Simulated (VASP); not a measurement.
A run of VASP 6.6.1 is set up as follows.

Contents of INCAR:

```
SYSTEM = Cu2O
PREC     = Accurate       ! precision mode
ENCUT    = 600            ! plane-wave cutoff, eV
EDIFF    = 1E-8           ! SCF threshold, eV
ISMEAR   = 0              ! smearing method
SIGMA    = 0.01           ! smearing width, eV
LREAL    = .FALSE.        ! projectors in reciprocal space
LASPH    = .TRUE.         ! aspherical terms in the spheres
NELM     = 120            ! most SCF steps
ALGO     = Normal         ! electronic algorithm
ISIF     = 2              ! what is computed and relaxed
LWAVE    = .FALSE.        ! write WAVECAR
LCHARG   = .TRUE.         ! write CHGCAR
GGA      = PS             ! functional
IBRION   = 8              ! ionic algorithm
NSW      = 1              ! ionic steps
LEPSILON = .TRUE.         ! dielectric tensor by DFPT
GGA_COMPAT= .FALSE.
```

Contents of KPOINTS:

```
Automatic mesh
0
G
  6 6 6
  0 0 0
```

File POSCAR:

```
Cu2O
1.0
    4.2226854964      0.0000000000      0.0000000000
    0.0000000000      4.2226854964      0.0000000000
    0.0000000000      0.0000000000      4.2226854964
Cu O
4 2
Direct
    0.2500000000      0.2500000000      0.2500000000
    0.2500000000      0.7500000000      0.7500000000
    0.7500000000      0.7500000000      0.2500000000
    0.7500000000      0.2500000000      0.7500000000
    0.0000000000      0.0000000000      0.0000000000
    0.5000000000      0.5000000000      0.5000000000
```

Potentials or basis: VASP PAW PBE potentials, release 64 (Cu, O).

The run is started by

```sh
$ cat potpaw_PBE.64/Cu/POTCAR potpaw_PBE.64/O/POTCAR > POTCAR
$ mpirun -np 1 vasp_std > vasp.out
```

Problem. Estimate the electronic dielectric tensor (diagonal).

Solution. 10.53.

Problem. Predict the Born charges (mean of the diagonal).

Solution. Cu +0.88; O -1.76 e.

Problem. Predict the highest phonon frequency at Γ, LO-TO splitting left out.

Solution. 661 cm⁻¹.

Electronic dielectric tensor:
```
10.53  0.00  0.00
 0.00 10.53  0.00
 0.00  0.00 10.53
```

A run of the PBEsol phonon calculation behind this took 17 min on one MPI rank of Intel Xeon Platinum 8559C (Emerald Rapids). The host was shared with other jobs.
